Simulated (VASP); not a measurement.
The system is SiSbS3.

```
Si Sb S
1.0
     4.61123    0.00000    0.00000
     0.00000    4.61123    0.00000
     0.00000    0.00000    4.61123
Si Sb S
1 1 3
Direct
  0.00000 0.00000 0.00000
  0.50000 0.50000 0.50000
  0.50000 0.00000 0.00000
  0.00000 0.50000 0.00000
  0.00000 0.00000 0.50000
```

The cell was generated, and may not be a known phase.

| Quantity | Value |
| --- | --- |
| Program | VASP 6.6.1 |
| Task | relaxation of cell and atoms |
| Functional | PBE |
| Potentials or basis | VASP PAW PBE potentials, release 64 (Si, Sb, S) |
| Cutoff | 500 eV |
| k mesh | 4 × 4 × 4 |
| Occupations | gaussian, width 0.2 eV |
| Spin | no spin polarisation |

At the start: pressure -1.8 GPa; volume 19.61 Å³/atom.

Task: Where does the relaxation end?

Result: Over 3 steps the energy falls by 2.6 meV/atom and the volume is 19.15 Å³/atom (-2.3 %); space group Pm-3m (No. 221, to 0.1 Å) before and after.

Step by step:
```tsv
step	energy change (eV)	largest force (eV/Å)	pressure (GPa)	volume (Å³)
1	0.0000	0.0000	-1.81	98.05
2	-0.0114	0.0000	0.71	94.95
3	-0.0131	0.0000	0.01	95.77
```

Final structure:
```yaml
crystal:
  lattice:
    - [4.57513, 0.00000, 0.00000]
    - [0.00000, 4.57513, 0.00000]
    - [0.00000, 0.00000, 4.57513]
  atoms:
    - { symbol: Si, position: [0.00000, 0.00000, 0.00000] }
    - { symbol: Sb, position: [0.50000, 0.50000, 0.50000] }
    - { symbol: S, position: [0.50000, 0.00000, 0.00000] }
    - { symbol: S, position: [0.00000, 0.50000, 0.00000] }
    - { symbol: S, position: [0.00000, 0.00000, 0.50000] }
```

Caveat: an odd number of electrons without spin polarisation forces a metal; a magnetic or distorted state may lie lower.

Run time: the PBE cell relaxation behind this (5 atoms in its input) took 41 s of wall time on one MPI rank of Intel Xeon 8481C. The command was `mpirun -np 1 vasp_std > vasp.out`. The host was shared, so the time is rough.
